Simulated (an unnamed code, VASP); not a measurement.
## One calculation of Sn3SeS2, two programs

```
CELL_PARAMETERS angstrom
-2.09573 2.09573 8.87994
2.09573 -2.09573 8.87994
2.09573 2.09573 -8.87994
ATOMIC_POSITIONS crystal
Sn 0.00000 0.00000 0.00000
Sn 0.67042 0.67042 0.00000
Sn 0.32958 0.32958 0.00000
Se 0.50000 0.50000 0.00000
S 0.83274 0.83274 0.00000
S 0.16726 0.16726 0.00000
```

Alike in both runs: functional PBE; k mesh 12 × 12 × 12; occupations gaussian, width 0.01 eV; no spin polarisation.

The unnamed code relaxed the structure, and its values are those at the end. VASP's run is a single point on that final structure, the one shown.

|  | VASP | unnamed code |
| --- | --- | --- |
| version | VASP 6.6.1 | unnamed code |
| potentials or method | VASP PAW PBE potentials, release 64 (Sn_d, Se, S) | scalar-relativistic, plane waves, PAW |
| plane-wave cutoff (eV) | 520 | 420 |
| valence electrons in the cell | 60 | 70 |

```tsv
	VASP	unnamed code	unnamed code less VASP
gap on the k mesh at the Fermi level (eV)	0.15	0.15	0.000
least direct gap on the mesh (eV)	0.15	0.15	0.000
pressure (GPa)	0.0	0.0	+0.03
```

The functional is the same, so the differences come from potentials, cutoffs and numerics. VASP's potentials hold 60 valence electrons a cell and the unnamed code's 70, so a difference there can come from the potentials and not from the codes.

Time and hardware:

|  | unnamed code | VASP |
| --- | --- | --- |
| wall time | 19 min | not given |
| run on | 1 thread | 1 core |
| processor | Intel Xeon at 2.5 GHz (Skylake/Cascade Lake) | virtual AMD Turin |
| launch command | `dft run input.yaml --threads 1 --pin off --max-ram 2560MiB --backend cpu --events-out ev --progress --plain --runs-dir out` | `mpirun -np 1 vasp_std > vasp.out` |

Each time is that of a single run on a host shared with other jobs, which can slow it. The unnamed code's time covers its whole relaxation, of 7 steps. The unnamed code was a development build.
